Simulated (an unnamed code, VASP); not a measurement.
LiMg12: VASP beside the unnamed code

```
Mg Li
1.0
     6.42000    0.00000    0.00000
    -4.81500    8.33982    0.00000
     0.00000    0.00000    5.21304
Mg Li
12 1
Cartesian
  0.0404 -0.0040 0.0604
  -0.0261 1.5913 2.6721
  -1.7178 2.5944 -0.2657
  -1.6998 4.7997 2.8737
  -3.1916 5.4479 0.2509
  -3.1931 7.4449 2.6640
  3.1908 -0.0423 -0.0551
  3.1938 1.9601 2.3417
  1.7092 2.6088 -0.2790
  1.7109 4.8093 2.8559
  0.0331 5.8166 -0.0583
  -0.0406 7.4196 2.5546
  -0.0016 3.6925 6.5049
```

Alike in both runs: functional PBE; k mesh 4 × 3 × 4; occupations fermi-dirac, width 0.1 eV; no spin polarisation.

The unnamed code relaxed the structure, and its values are those at the end. VASP's run is a single point on that final structure, the one shown.

|  | VASP | unnamed code |
| --- | --- | --- |
| version | VASP 6.6.1 | unnamed code |
| potentials or method | VASP PAW PBE potentials, release 64 (Mg, Li_sv) | scalar-relativistic, plane waves, PAW |
| plane-wave cutoff (eV) | 520 | 420 |
| valence electrons in the cell | 27 | 123 |

|  | VASP | unnamed code | unnamed code less VASP |
| --- | --- | --- | --- |
| rms of the force components (eV/Å) | 0.006 | 0.006 | +0.0001 |

With one functional, cell and mesh, what is left measures potentials, basis and numerics. VASP's potentials hold 27 valence electrons a cell and the unnamed code's 123, so a difference there can come from the potentials and not from the codes.

Noted on VASP's run: the cutoff is under 1.25 times that of the potentials, so the pressure is a little rough.

Run times:

|  | VASP | unnamed code |
| --- | --- | --- |
| wall time | not given | 48 s |
| run on | 1 core | 4 threads |
| processor | Intel Xeon Platinum 8559C (Emerald Rapids) | Intel Xeon Platinum 8259CL (Skylake/Cascade Lake) |
| launch command | `mpirun -np 1 vasp_std > vasp.out` | `dft run input.yaml --threads 4 --pin off --max-ram 10240MiB --backend cpu --events-out ev --progress --plain --runs-dir out` |

Each time is that of a single run on a shared host, so it is rough. The unnamed code's time covers its whole relaxation, of 5 steps. The unnamed code was a development build.
